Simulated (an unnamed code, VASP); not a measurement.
Given: the input of a run of VASP 6.6.1 on Nb.

The input INCAR:

```
PREC = Accurate ; ENCUT = 500
EDIFF = 1E-6 ; ISMEAR = -1
SIGMA = 0.05 ; LREAL = False
LASPH = True ; NELM = 120
ALGO = Normal ; ISIF = 2
LWAVE = False ; LCHARG = False
GGA = PE ; NBANDS = 12
GGA_COMPAT = False
```

The input KPOINTS:

```
Automatic mesh
0
Gamma
  9 9 9
```

POSCAR

```
Nb
1.0
   -1.6805895000      1.6805895000      1.6639500000
    1.6805895000     -1.6805895000      1.6639500000
    1.6805895000      1.6805895000     -1.6639500000
Nb
1
Direct
    0.0000000000      0.0000000000      0.0000000000
```

Potentials or basis: VASP PAW PBE potentials, release 64 (Nb_sv).

Run with:

```sh
$ cat potpaw_PBE.64/Nb_sv/POTCAR > POTCAR
$ mpirun -np 1 vasp_std > vasp.out
```

Q: Translate it to the unnamed code. Potentials there: unnamed-code PAW.

A: As run (the cutoff follows the program's own potentials):

File input.yaml:

```yaml
crystal:
  lattice:
    - [-1.6805895, 1.6805895, 1.66395]
    - [1.6805895, -1.6805895, 1.66395]
    - [1.6805895, 1.6805895, -1.66395]
  atoms:
    - { symbol: Nb, position: [0.0, 0.0, 0.0] }
hamiltonian:
  xc: pbe
  pseudopotentials: { kind: paw }
kpoints:
  mp_grid: { grid: [9, 9, 9] }
scf:
  occupations: { method: fermi_dirac, width: 0.05 }
output:
  forces: true
  stress: true
  eigenvalues: true
```

Potentials or basis: unnamed-code PAW.

Launch:

```sh
$ dft run input.yaml --threads 2 --pin off --max-ram 5632MiB --backend cpu --events-out ev --progress --plain --runs-dir out
```

Both were run:

|  | VASP | unnamed code | unnamed code less VASP |
| --- | --- | --- | --- |
| gap on the k mesh at the Fermi level (eV) | none | none | - |
| pressure (GPa) | -6.3 | -6.0 | +0.34 |
| traceless stress, the component that is largest in VASP (GPa) | 0.91 | 0.91 | +0.002 |

A gap of «none» marks a metal or a gap that the smearing closes. The functional is the same, so the differences come from potentials, cutoffs and numerics.

Time and hardware:

- unnamed code: 0.57 s of wall time on 2 threads of an Arm Neoverse V1, started by `dft run input.yaml --threads 2 --pin off --max-ram 5632MiB --backend cpu --events-out ev --progress --plain --runs-dir out`.

Each run was timed once on a shared host, so it is rough. A run may also have computed things that aren't shown. The unnamed code was a development build. These times show the scale of the cost.
